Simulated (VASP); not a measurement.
# BeAg (P1) in VASP: single point with PBE

Aim: the single point of BeAg with PBE.

Program: VASP 6.6.1. These are calculated values, not measurements. Logs are shortened: lines on timing, memory, paths and dates and some standing lists are left out, and cuts for length are marked.

### Step 1. The cell of the first run

The typed cell holds 2 atoms: a = 2.666 Å, b = 2.740 Å, c = 4.458 Å, α = 91.12°, β = 85.31°, γ = 121.21°.

### Step 2. Single point, PBE

File INCAR:

```
SYSTEM = BeAg
ALGO = Normal ; EDIFF = 1E-6
ENCUT = 600 ; GGA = PE
GGA_COMPAT = .FALSE. ; ISIF = 2
ISMEAR = -1 ; LASPH = .TRUE.
LCHARG = .FALSE. ; LREAL = .FALSE.
LWAVE = .FALSE. ; NBANDS = 14
NELM = 120 ; PREC = Accurate
SIGMA = 0.15
```

File KPOINTS:

```
Automatic mesh
0
Gamma
  3 3 2
  0 0 0.5
```

File POSCAR:

```
BeAg
1.0
    2.6636650000     -0.0501110000      0.1108070000
   -1.3752300000      2.3693250000     -0.0266410000
    0.1809470000      0.0542350000      4.4536740000
Ag Be
1 1
Direct
    0.2429240000      0.4013800000      0.0625680000
    0.7375020000      1.1410990000      0.4799060000
```

Potentials or basis: VASP PAW PBE potentials, release 64 (Ag, Be).

Command:

```
cat potpaw_PBE.64/Ag/POTCAR potpaw_PBE.64/Be/POTCAR > POTCAR
mpirun -np 1 vasp_std > vasp.out
```

OUTCAR:

```text
SYSTEM = BeAg
   EDIFF = 1E-6
   ENCUT = 600
   GGA = PE
   ISIF = 2
   ISMEAR = -1
   LASPH = .TRUE.
   LREAL = .FALSE.
   NELM = 120
   PREC = Accurate

 ion  position               nearest neighbor table
   1  0.243  0.401  0.063-   2 2.11   2 2.61   2 2.67   2 2.93
   2  0.738  0.141  0.480-   1 2.11   1 2.61   1 2.67   1 2.93

  LATTYP: Found a triclinic cell.
 ALAT       =     2.6544118449
 B/A-ratio  =     2.2997206517
 C/A-ratio  =     1.0321109264
 COS(alpha) =     0.0104637812
 COS(beta)  =     0.5116552329
 COS(gamma) =     0.5947565022

  Lattice vectors:

 A1 = (   1.2884350000,   2.3192140000,   0.0841660000)
 A2 = (   3.7711530000,   2.2148680000,  -4.2587010000)
 A3 = (  -1.3752300000,   2.3693250000,  -0.0266410000)

Analysis of symmetry for initial positions (statically):
=====================================================================
 Subroutine PRICEL returns:
 Original cell was already a primitive cell.

 Routine SETGRP: Setting up the symmetry group for a
 triclinic supercell.

 Subroutine GETGRP returns: Found  1 space group operations
 (whereof  1 operations were pure point group operations)
 out of a pool of  2 trial point group operations.

The static configuration has the point symmetry C_1 .

Analysis of symmetry for dynamics (positions and initial velocities):
=====================================================================
 Subroutine PRICEL returns:
 Original cell was already a primitive cell.

 Routine SETGRP: Setting up the symmetry group for a
 triclinic supercell.

 Subroutine GETGRP returns: Found  1 space group operations
 (whereof  1 operations were pure point group operations)
 out of a pool of  2 trial point group operations.

The dynamic configuration has the point symmetry C_1 .

 Subroutine INISYM returns: Found  1 space group operations
 (whereof  1 operations are pure point group operations),
 and found     1 'primitive' translations

----------------------------------------------------------------------------------------

                                     Primitive cell

  volume of cell :      27.7489

  direct lattice vectors                    reciprocal lattice vectors
     2.663665000 -0.050111000  0.110807000     0.380326262  0.220549259 -0.018137921
    -1.375230000  2.369325000 -0.026641000     0.008259334  0.426792898 -0.005532873
     0.180947000  0.054235000  4.453674000    -0.009413077 -0.002934254  0.224951895

  length of vectors
     2.666439674  2.739647468  4.457678247     0.440021619  0.426908664  0.225167873

  position of ions in fractional coordinates (direct lattice)
     0.242924000  0.401380000  0.062568000
[... 75 lines left out ...]
   EMIN   =  10.00;   EMAX   =-10.00  energy-range for DOS
   EFERMI =   0.00;   METHOD = LEGACY
   ISMEAR =    -1;   SIGMA  =   0.15  broadening in eV -4-tet -1-fermi 0-gaus
   EFERMI_NEDOS =   21; number of points for ismear=-14 and -15
   IALGO  =     38    algorithm
   IMIX   =      4    mixing-type and parameters
     AMIX     =   0.40;   BMIX     =  1.00
     AMIX_MAG =   1.60;   BMIX_MAG =  1.00
  volume/ion in A,a.u.               =      13.87        93.63
  Fermi-wavevector in a.u.,A,eV,Ry     =   1.271473  2.402736 21.995778  1.616644
  Thomas-Fermi vector in A             =   2.404404
   LORBIT       =      0    0 simple, 1 ext, 2 COOP (PROOUT), +10 PAW based schemes
   GGA     = PE    functional components
   LHFCALC =     F    Hartree Fock is set to
   AEXX    =    0.0000 exact exchange contribution
   IVDW    =     0    specifies the selected vdW correction
   LEPSILON=     F    determine dielectric tensor
   LRPA    =     F    only Hartree local field effects (RPA)
 non-spin polarized calculation
  energy-cutoff  :      600.00
  volume of cell :       27.75
 maximum number of plane-waves:       936
 NGX is ok and might be reduce to    24
   NGX = 11   NGY = 11   NGZ = 17

 number of electron      12.9999999 magnetization

 Free energy of the ion-electron system (eV)
  ---------------------------------------------------
  ext. energy  EPLUGINS =         0.00000000
  ---------------------------------------------------
  free energy    TOTEN  =        -5.26148517 eV

  energy without entropy =       -5.21327919  energy(sigma->0) =       -5.23738218

 E-fermi :   7.1424     XC(G=0): -11.1806

 val. band max:        7.0776914305   @ k =   0.3333   0.0000   0.2500
 cond. band min:       7.7520579558   @ k =  -0.3333  -0.3333   0.2500
 fundamental gap:      0.6743665253
 Fermi energy:         7.1423786916

 k-point     1 :       0.0000   -0.0000    0.2500
  band No.  band energies     occupation
      1      -1.3075      2.00000
      2       0.2381      2.00000
      3       1.5908      2.00000
      4       2.0864      2.00000
      5       3.0052      2.00000
      6       3.1926      2.00000
      7       3.5756      2.00000
      8      11.3301      0.00000
      9      18.2253      0.00000
     10      18.6378      0.00000
     11      21.7549      0.00000
     12      24.2313      0.00000
     13      26.0937      0.00000
     14      27.8915      0.00000
[... 122 lines left out ...]
      1       1.0488      2.00000
      2       1.3438      2.00000
      3       1.8050      2.00000
      4       1.9748      2.00000
      5       2.1690      2.00000
      6       7.7521      0.03376
      7       8.1061      0.00324
      8       9.8871      0.00000
      9      12.2725      0.00000
     10      13.7790      0.00000
     11      14.8904      0.00000
     12      18.6327      0.00000
     13      21.0498      0.00000
     14      22.7598      0.00000

------------------------ aborting loop because EDIFF is reached ----------------------------------------

  FORCE on cell =-STRESS in cart. coord.  units (eV):
  Direction    XX          YY          ZZ          XY          YZ          ZX
  --------------------------------------------------------------------------------------
  -------------------------------------------------------------------------------------
  Total        1.0771106      0.5140352      2.8575053      0.8386892     -0.6978313     -1.1936235
  in kB       62.1905897     29.6795472    164.9876458     48.4245290    -40.2916298    -68.9178520
  external PRESSURE =      85.6192609 kB  Pullay stress =       0.0000000 kB

 VOLUME and BASIS-vectors are now :
 -----------------------------------------------------------------------------
  energy-cutoff  :      600.00
  volume of cell :       27.75
      direct lattice vectors                 reciprocal lattice vectors
     2.663665000 -0.050111000  0.110807000     0.380326262  0.220549259 -0.018137921
    -1.375230000  2.369325000 -0.026641000     0.008259334  0.426792898 -0.005532873
     0.180947000  0.054235000  4.453674000    -0.009413077 -0.002934254  0.224951895

 POSITION                                       TOTAL-FORCE (eV/Angst)
 -----------------------------------------------------------------------------------
      0.10640      0.94222      0.29488         0.832928      0.496678     -1.875783
      1.85725      0.32338      2.21531        -0.832928     -0.496678      1.875783
 -----------------------------------------------------------------------------------
    total drift:                                0.000194      0.000091     -0.000674

  FREE ENERGIE OF THE ION-ELECTRON SYSTEM (eV)
  ---------------------------------------------------
  free  energy   TOTEN  =        -5.2614851657 eV

  energy  without entropy=       -5.2132791877  energy(sigma->0) =       -5.23738218
```

OSZICAR:

```text
N       E                     dE             d eps       ncg     rms          rms(c)
DAV:   1     0.561046405159E+02    0.56105E+02   -0.65294E+03   252   0.939E+02
DAV:   2    -0.499959741145E+01   -0.61104E+02   -0.56988E+02   288   0.196E+02
DAV:   3    -0.605839049580E+01   -0.10588E+01   -0.10572E+01   306   0.259E+01
DAV:   4    -0.606194320785E+01   -0.35527E-02   -0.35526E-02   300   0.176E+00
DAV:   5    -0.606198426504E+01   -0.41057E-04   -0.41058E-04   300   0.187E-01    0.802E+00
DAV:   6    -0.531884464568E+01    0.74314E+00   -0.49206E+00   258   0.189E+01    0.479E+00
DAV:   7    -0.527607095095E+01    0.42774E-01   -0.13944E-01   276   0.362E+00    0.249E+00
DAV:   8    -0.526193265640E+01    0.14138E-01   -0.10102E-02   288   0.682E-01    0.288E-01
DAV:   9    -0.526149135433E+01    0.44130E-03   -0.16323E-03   300   0.370E-01    0.643E-02
DAV:  10    -0.526148558534E+01    0.57690E-05   -0.10586E-04   300   0.707E-02    0.122E-02
DAV:  11    -0.526148516574E+01    0.41960E-06   -0.36605E-06   282   0.144E-02
   1 F= -.52614852E+01 E0= -.52373822E+01  d E =-.482060E-01
```

stdout:

```text
POSCAR found type information on POSCAR AgBe
 POSCAR found :  2 types and       2 ions
 scaLAPACK will be used
 LDA part: xc-table for (Slater+PW92), standard interpolation
 POSCAR, INCAR and KPOINTS ok, starting setup
 FFT: planning ... GRIDC
 FFT: planning ... GRID_SOFT
 FFT: planning ... GRID
 WAVECAR not read
 entering main loop
```

Run time: 6.2 s. Hardware: 1 thread of Intel Xeon Platinum 8559C (Emerald Rapids), shared host; peak memory 0.14 GiB.

What came out:

```
Free energy   : -5.2615 eV
Pressure      : 8.6 GPa
Largest force : 2.112 eV/Å
```

Forces in eV/Å, atoms in the order of the input:
```
Ag   0.833  0.497 -1.876
Be  -0.833 -0.497  1.876
```

Caveat: the k points lie up to 0.92 Å⁻¹ apart; forces of over 1 eV/Å act on the atoms, so gaps and moduli don't describe the material at rest.
